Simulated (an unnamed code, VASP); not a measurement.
# ScCu: VASP beside the unnamed code

```
CELL_PARAMETERS angstrom
3.22344 0.00000 0.00000
0.00000 3.22344 0.00000
0.00000 0.00000 3.25600
ATOMIC_POSITIONS crystal
Sc 0.50000 0.50000 0.50000
Cu 0.00000 0.00000 0.00000
```

Change from the starting cell: equal xx and yy strain of -1 %, PAW files.

Alike in both runs: task electric field gradients; functional LDA; k mesh 11 × 11 × 11; occupations fermi-dirac, width 0.05 eV; no spin polarisation.

|  | VASP | unnamed code |
| --- | --- | --- |
| version | VASP 6.6.1 | unnamed code |
| potentials or method | VASP PAW LDA potentials, release 64 (Sc_sv, Cu) | PAW with the unnamed code's default frozen-core files, scalar-relativistic |
| plane-wave cutoff (eV) | 520 | 420 |
| valence electrons in the cell | 22 | 30 |

VASP gave:

```
pressure (GPa)                                                : -5.6
traceless stress, the component that is largest in VASP (GPa) : -0.25
size of Vzz on the site where it differs most (V/Å²)          : 0.6
```

Question: What did the unnamed code give for the same quantities?

Answer: Pressure (GPa): -6.0; traceless stress, the component that is largest in VASP (GPa): -0.26; size of Vzz on the site where it differs most (V/Å²): 0.5.

LDA's correlation is that of Perdew and Zunger in VASP and of Perdew and Wang (1992) in the unnamed code. VASP's potentials hold 22 valence electrons a cell and the unnamed code's 30, so a difference there can come from the potentials and not from the codes.

Time and hardware:

- unnamed code: 4.8 s of wall time on 1 thread of an Intel Xeon Platinum 8488C (Sapphire Rapids), started by `dft run input.yaml --threads 1 --pin off --max-ram 3072MiB --backend cpu --events-out ev --progress --plain --runs-dir out`.

Each time is that of a single run on a shared host, so it is rough. A time includes anything else that the run computed. The unnamed code was a development build.
